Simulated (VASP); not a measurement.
Wanted: the native input for a VASP 6.6.1 run.

| Item | Value |
| --- | --- |
| Task | single point |
| Functional | PBE |
| Potentials or basis | VASP PAW PBE potentials, release 64 (Si, N, Ti_sv) |
| Cutoff | 520 eV |
| k mesh | 1 × 1 × 1, shifted |
| Occupations | fermi-dirac, width 0.01 eV |
| Spin | no spin polarisation |
| Dipole correction | no |
| Mended | yes |
| Further INCAR settings | LREAL = Auto; ALGO = Normal; EDIFF = 1e-06; NBANDS = 90; ISYM = -1 |

The structure of TiSi12N16 (a cell with a defect) lies in POSCAR:

```
TiSi12N16
1.0
    7.6633883300      0.0000000000      0.0000000000
   -3.8316941700      6.6366889800      0.0000000000
    0.0000000000      0.0000000000      5.8522780000
Si N Ti
12 16 1
Direct
    0.2281224351      0.8255178172      0.3755840034
    0.4010948466      0.2291938050      0.1307012415
    0.8233737414      0.5889099236      0.1267014315
    0.1769328066      0.4163259734      0.3776013375
    0.5928814555      0.7658752754      0.3757470168
    0.7686892219      0.1729571784      0.1288501674
    0.2321944765      0.8186601808      0.8733491471
    0.4058945814      0.2303338313      0.6225758585
    0.8218379389      0.5858341429      0.6233003627
    0.1589367944      0.3874822231      0.8706537864
    0.5869276595      0.7592749962      0.8711342831
    0.7700956352      0.1727290526      0.6231544366
    0.3362687835      0.6735794028      0.3750662563
    0.6627532619      0.3279978927      0.1298625937
    0.9664379123      0.6690001616      0.3748839341
    0.2899578758      0.9651234251      0.1211323180
    0.6706120517      0.6995554581      0.1226718895
    0.3322147065      0.3074450236      0.3793727844
    0.0286383191      0.3407990049      0.1320543898
    0.7011636499      0.0264894137      0.3753753667
    0.3283246826      0.6563236598      0.8735294188
    0.6628910579      0.3259437057      0.6271506583
    0.9649954446      0.6701403386      0.8731763939
    0.2921031331      0.9678154302      0.6259114827
    0.6627140976      0.6892952214      0.6216888535
    0.3296417481      0.2939190018      0.8745315927
    0.0266097338      0.3499052023      0.6155134804
    0.7154342733      0.0272429521      0.8746001130
    0.0279382459      0.0096632523     -0.0564821083
```

One way to write it, as run:

INCAR

```
SYSTEM = TiSi12N16
PREC = Accurate
ENCUT = 520
EDIFF = 1E-6
ISMEAR = -1
SIGMA = 0.01
LREAL = Auto
LASPH = .TRUE.
NELM = 120
ALGO = Normal
ISIF = 2
LWAVE = .FALSE.
LCHARG = .FALSE.
GGA = PE
NBANDS = 90
GGA_COMPAT = .FALSE.
ISYM = -1
```

KPOINTS

```
explicit points
1
Reciprocal
  0.25000000   0.25000000   0.25000000 1
```

Potentials or basis: VASP PAW PBE potentials, release 64 (Si, N, Ti_sv).

Launch:

```sh
$ cat potpaw_PBE.64/Si/POTCAR potpaw_PBE.64/N/POTCAR potpaw_PBE.64/Ti_sv/POTCAR > POTCAR
$ mpirun -np 1 vasp_std > vasp.out
```

Results of the run:

```
Pressure      : 3.0 GPa
Largest force : 2.842 eV/Å
```

Run time: 50 s on 1 thread of Intel(R) Xeon(R) 6975P-C (Granite Rapids) (shared host), peak memory 0.4 GiB.
